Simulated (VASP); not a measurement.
# Be (P6_3/mmc) in VASP: relaxation of cell and atoms with PBEsol

Aim: the relaxation of cell and atoms of Be with PBEsol.

Program: VASP 6.6.1. These are calculated values, not measurements. Logs are shortened: lines on timing, memory, paths and dates and some standing lists are left out, and cuts for length are marked.

**1. The cell of the first run**

Symmetry: P6_3/mmc, No. 194, hexagonal system. Conventional cell: a = 2.257 Å, b = 2.257 Å, c = 3.554 Å, α = 90.00°, β = 90.00°, γ = 120.00°. Be (site symmetry -6m2) has 12 Be at 2.20 to 2.26 Å within 2.9 Å.

**2. Relaxation of cell and atoms, PBEsol, target pressure 7 GPa, at which the enthalpy is minimised**

The input, INCAR:

```
SYSTEM = Be
PREC = Accurate ; ENCUT = 600
EDIFF = 1E-6 ; ISMEAR = -1
SIGMA = 0.1 ; LREAL = .False.
LASPH = .True. ; NELM = 60
ALGO = Normal ; ISIF = 3
LWAVE = .False. ; LCHARG = .False.
GGA = PS ; IBRION = 2
NSW = 100 ; EDIFFG = -0.002
PSTRESS = 70.0
```

The input, KPOINTS:

```
Automatic mesh
0
Gamma
  24 24 14
  0 0 0
```

The input, POSCAR:

```
Be
1.0
    2.2567956629      0.0000000000      0.0000000000
   -1.1283978314      1.9544423752      0.0000000000
    0.0000000000      0.0000000000      3.5543541683
Be
2
Direct
    0.3333333333      0.6666666667      0.2500000000
    0.6666666667      0.3333333333      0.7500000000
```

Potentials or basis: VASP PAW PBE potentials, release 64 (Be).

On the command line:

```bash
> cat potpaw_PBE.64/Be/POTCAR > POTCAR
> mpirun -np 1 vasp_std > vasp.out
```

OUTCAR:

```text
SYSTEM = Be
   PREC = Accurate
   ENCUT = 600
   EDIFF = 1E-6
   ISMEAR = -1
   LREAL = .False.
   LASPH = .True.
   NELM = 60
   ISIF = 3
   GGA = PS
   IBRION = 2
   NSW = 100
   EDIFFG = -0.002
   PSTRESS = 70.0

 ion  position               nearest neighbor table
   1  0.333  0.667  0.250-   2 2.20   2 2.20   2 2.20   2 2.20   2 2.20   2 2.20
   2  0.667  0.333  0.750-   1 2.20   1 2.20   1 2.20   1 2.20   1 2.20   1 2.20

  LATTYP: Found a hexagonal cell.
 ALAT       =     2.2567956629
 C/A-ratio  =     1.5749561322

  Lattice vectors:

 A1 = (   2.2567956629,   0.0000000000,   0.0000000000)
 A2 = (  -1.1283978314,   1.9544423752,   0.0000000000)
 A3 = (   0.0000000000,   0.0000000000,   3.5543541683)

Analysis of symmetry for initial positions (statically):
=====================================================================
 Subroutine PRICEL returns:
 Original cell was already a primitive cell.

 Routine SETGRP: Setting up the symmetry group for a
 hexagonal supercell.

 Subroutine GETGRP returns: Found 24 space group operations
 (whereof 12 operations were pure point group operations)
 out of a pool of 24 trial point group operations.

The static configuration has the point symmetry D_3d.
 The point group associated with its full space group is D_6h.

Analysis of symmetry for dynamics (positions and initial velocities):
=====================================================================
 Subroutine PRICEL returns:
 Original cell was already a primitive cell.

 Routine SETGRP: Setting up the symmetry group for a
 hexagonal supercell.

 Subroutine GETGRP returns: Found 24 space group operations
 (whereof 12 operations were pure point group operations)
 out of a pool of 24 trial point group operations.

The dynamic configuration has the point symmetry D_3d.
 The point group associated with its full space group is D_6h.

 Subroutine INISYM returns: Found 24 space group operations
 (whereof 12 operations are pure point group operations),
 and found     1 'primitive' translations

----------------------------------------------------------------------------------------

                                     Primitive cell

  volume of cell :      15.6775

  direct lattice vectors                    reciprocal lattice vectors
     2.256795663  0.000000000  0.000000000     0.443106133  0.255827445  0.000000000
    -1.128397831  1.954442375  0.000000000     0.000000000  0.511654891  0.000000000
     0.000000000  0.000000000  3.554354168     0.000000000  0.000000000  0.281345064

  length of vectors
     2.256795663  2.256795663  3.554354168     0.511654891  0.511654891  0.281345064

  position of ions in fractional coordinates (direct lattice)
     0.333333333  0.666666667  0.250000000
     0.666666667  0.333333333  0.750000000

  ion indices of the primitive-cell ions
   primitive index   ion index
                 1           1
                 2           2

----------------------------------------------------------------------------------------

 KPOINTS: Automatic mesh

Automatic generation of k-mesh.
 Grid dimensions read from file:
 generate k-points for:   24   24   14

 Generating k-lattice:

  Cartesian coordinates                     Fractional coordinates (reciprocal lattice)
     0.018462756  0.010659477  0.000000000     0.041666667  0.000000000  0.000000000
     0.000000000  0.021318954  0.000000000     0.000000000  0.041666667  0.000000000
     0.000000000  0.000000000  0.020096076     0.000000000  0.000000000  0.071428571

  Length of vectors
     0.021318954  0.021318954  0.020096076

  Shift w.r.t. Gamma in fractional coordinates (k-lattice)
     0.000000000  0.000000000  0.000000000

 Subroutine IBZKPT returns following result:
 ===========================================

 Found    488 irreducible k-points:

 Following reciprocal coordinates:
            Coordinates               Weight
  0.000000  0.000000  0.000000      1.000000
  0.041667 -0.000000  0.000000      6.000000
  0.083333  0.000000  0.000000      6.000000
  0.125000  0.000000  0.000000      6.000000
  0.166667  0.000000  0.000000      6.000000
  0.208333  0.000000  0.000000      6.000000
[... 16 lines left out ...]
  0.416667  0.041667  0.000000     12.000000
  0.458333  0.041667  0.000000     12.000000
 [... further k-points ...]
   k-points           NKPTS =    488   k-points in BZ     NKDIM =    488   number of bands    NBANDS=      6
   number of dos      NEDOS =    301   number of ions     NIONS =      2
   total plane-waves  NPLWV =   9072
   dimension x,y,z NGX =    18 NGY =   18 NGZ =   28
   dimension x,y,z NGXF=    36 NGYF=   36 NGZF=   56
   ions per type =               2
   NGX,Y,Z   is equivalent  to a cutoff of  13.26, 13.26, 13.10 a.u.
   NGXF,Y,Z  is equivalent  to a cutoff of  26.52, 26.52, 26.19 a.u.
 SYSTEM =  Be
   PREC   = accura    normal or accurate (medium, high low for compatibility)
   ISTART =      0    job   : 0-new  1-cont  2-samecut
   ICHARG =      2    charge: 1-file 2-atom 10-const
   ISPIN  =      1    spin polarized calculation?
   LNONCOLLINEAR =      F non collinear calculations
   LSORBIT =      F    spin-orbit coupling
   LASPH  =      T    aspherical Exc in radial PAW
   ENCUT  =  600.0 eV  44.10 Ry    6.64 a.u.   4.51  4.51  7.10*2*pi/ulx,y,z
   NELM   =     60;   NELMIN=  2; NELMDL= -5     # of ELM steps
   EDIFF  = 0.1E-05   stopping-criterion for ELM
   LREAL  =      F    real-space projection
   EDIFFG = -.2E-02   stopping-criterion for IOM
   NSW    =    100    number of steps for IOM
   IBRION =      2    ionic relax: 0-MD 1-quasi-New 2-CG
   NFREE  =      1    steps in history (QN), initial steepest desc. (CG)
   ISIF   =      3    stress and relaxation
   ISYM   =      2    0-nonsym 1-usesym 2-fastsym
   POTIM  = 0.5000    time-step for ionic-motion
   TEBEG  =    0.0;   TEEND  =   0.0 temperature during run
   PSTRESS=   70.0 pullay stress
   NELECT =       4.0000    total number of electrons
   NUPDOWN=      -1.0000    fix difference up-down
   EMIN   =  10.00;   EMAX   =-10.00  energy-range for DOS
   EFERMI =   0.00;   METHOD = LEGACY
   ISMEAR =    -1;   SIGMA  =   0.10  broadening in eV -4-tet -1-fermi 0-gaus
   EFERMI_NEDOS =   21; number of points for ismear=-14 and -15
   IALGO  =     38    algorithm
   IMIX   =      4    mixing-type and parameters
     AMIX     =   0.40;   BMIX     =  1.00
     AMIX_MAG =   1.60;   BMIX_MAG =  1.00
  volume/ion in A,a.u.               =       7.84        52.90
  Fermi-wavevector in a.u.,A,eV,Ry     =   1.038332  1.962163 14.668894  1.078133
  Thomas-Fermi vector in A             =   2.172811
   LORBIT       =      0    0 simple, 1 ext, 2 COOP (PROOUT), +10 PAW based schemes
   GGA     = PS    functional components
   LHFCALC =     F    Hartree Fock is set to
   AEXX    =    0.0000 exact exchange contribution
   IVDW    =     0    specifies the selected vdW correction
   LEPSILON=     F    determine dielectric tensor
   LRPA    =     F    only Hartree local field effects (RPA)
 conjugate gradient relaxation of ions
 non-spin polarized calculation
  energy-cutoff  :      600.00
  volume of cell :       15.68
 maximum number of plane-waves:       541
 NGX is ok and might be reduce to    18

--------------------------------------- Ionic step        1  -------------------------------------------

 number of electron       4.0000000 magnetization

 Free energy of the ion-electron system (eV)
  ---------------------------------------------------
  ext. energy  EPLUGINS =         0.00000000
  ---------------------------------------------------
  free energy    TOTEN  =        -7.99755808 eV

  energy without entropy =       -7.99201485  energy(sigma->0) =       -7.99478646

------------------------ aborting loop because EDIFF is reached ----------------------------------------

  FORCE on cell =-STRESS in cart. coord.  units (eV):
  Direction    XX          YY          ZZ          XY          YZ          ZX
  --------------------------------------------------------------------------------------
  -------------------------------------------------------------------------------------
  Total        0.0335398      0.0335398      0.0406040      0.0000000      0.0000000      0.0000000
  in kB        3.4276452      3.4276452      4.1495723      0.0000000      0.0000000      0.0000000
  external PRESSURE =     -66.3317124 kB  Pullay stress =      70.0000000 kB
[... 137 lines left out ...]
  enthalpy is  TOTEN    =        -7.3287287689 eV   P V=        0.6521479619

--------------------------------------- Ionic step        5  -------------------------------------------

 number of electron       4.0000000 magnetization

 Free energy of the ion-electron system (eV)
  ---------------------------------------------------
  ext. energy  EPLUGINS =         0.00000000
  ---------------------------------------------------
  free energy    TOTEN  =        -7.98086251 eV

  energy without entropy =       -7.97541394  energy(sigma->0) =       -7.97813823

 E-fermi :   7.4799     XC(G=0): -10.7989

 val. band max:        7.4639273810   @ k =   0.2917   0.2917   0.0000
 cond. band min:       7.5148374039   @ k =   0.2917   0.2500   0.0000
 fundamental gap:      0.0509100229
 Fermi energy:         7.4798771603

 k-point     1 :       0.0000    0.0000    0.0000
  band No.  band energies     occupation
      1      -4.1648      2.00000
      2       2.7980      2.00000
      3       8.7785      0.00000
      4      24.2829      0.00000
      5      24.2829      0.00000
      6      27.2311      0.00000

 k-point     2 :       0.0417   -0.0000    0.0000
  band No.  band energies     occupation
      1      -4.1140      2.00000
      2       2.8663      2.00000
      3       8.7908      0.00000
      4      23.8330      0.00000
      5      23.9240      0.00000
      6      27.2443      0.00000
[... 190 lines left out ...]
 k-point    24 :       0.4583    0.0417    0.0000
  band No.  band energies     occupation
      1       2.1562      2.00000
      2       4.5255      2.00000
      3      11.1115      0.00000
      4      14.4397      0.00000
      5      14.5534      0.00000
      6      16.2706      0.00000

 [... further k-points ...]

------------------------ aborting loop because EDIFF is reached ----------------------------------------

  FORCE on cell =-STRESS in cart. coord.  units (eV):
  Direction    XX          YY          ZZ          XY          YZ          ZX
  --------------------------------------------------------------------------------------
  -------------------------------------------------------------------------------------
  Total        0.6523689      0.6523689      0.6509353      0.0000000      0.0000000      0.0000000
  in kB       70.0252446     70.0252446     69.8713542      0.0000000      0.0000000      0.0000000
  external PRESSURE =      -0.0260522 kB  Pullay stress =      70.0000000 kB
[... 17 lines left out ...]
  FREE ENERGIE OF THE ION-ELECTRON SYSTEM (eV)
  ---------------------------------------------------
  free  energy   TOTEN  =        -7.9808625126 eV

  energy  without entropy=       -7.9754139423  energy(sigma->0) =       -7.97813823

  enthalpy is  TOTEN    =        -7.3287287707 eV   P V=        0.6521337420

 reached required accuracy - stopping structural energy minimisation
```

Wall time 48 s (1 thread of Intel Xeon 6975P-C (Granite Rapids), shared host); peak memory 0.16 GiB.

What came out:

| Property | Result |
| --- | --- |
| Free energy | -7.9809 eV |
| Relaxed volume | 7.46 Å³/atom |
| Relaxed cell | a = 2.218 Å, b = 2.218 Å, c = 3.502 Å, α = 90.00°, β = 90.00°, γ = 120.00° |
| Space group after relaxing (to 0.1 Å) | P6_3/mmc (No. 194) |
| Energy change on relaxing (the run minimises the enthalpy) | +8.3 meV/atom |
| Ionic steps | 5 |
| Pressure after relaxing | 7.0 GPa |
| Band gap on the k mesh | zero (bands 2 and 3 overlap by 2.11 eV) |

The path:
```csv
step,energy change (eV),largest force (eV/Å),pressure (GPa),volume (Å³)
1,0.0000,0.0000,0.37,15.68
2,0.0156,0.0000,6.77,14.95
3,0.0166,0.0000,7.00,14.93
4,0.0167,0.0000,7.00,14.93
5,0.0167,0.0000,7.00,14.93
```

Final structure:
```
CELL_PARAMETERS angstrom
2.21832 0.00000 0.00000
-1.10916 1.92112 0.00000
0.00000 0.00000 3.50244
ATOMIC_POSITIONS crystal
Be 0.33333 0.66667 0.25000
Be 0.66667 0.33333 0.75000
```

Caveat: the cell is relaxed towards a set pressure, so the run minimises the enthalpy, not the energy; the PAW data sets were made with another functional, which shifts forces and pressure a little.

The gap in the log of VASP goes by the Fermi energy; the results here count the filled bands.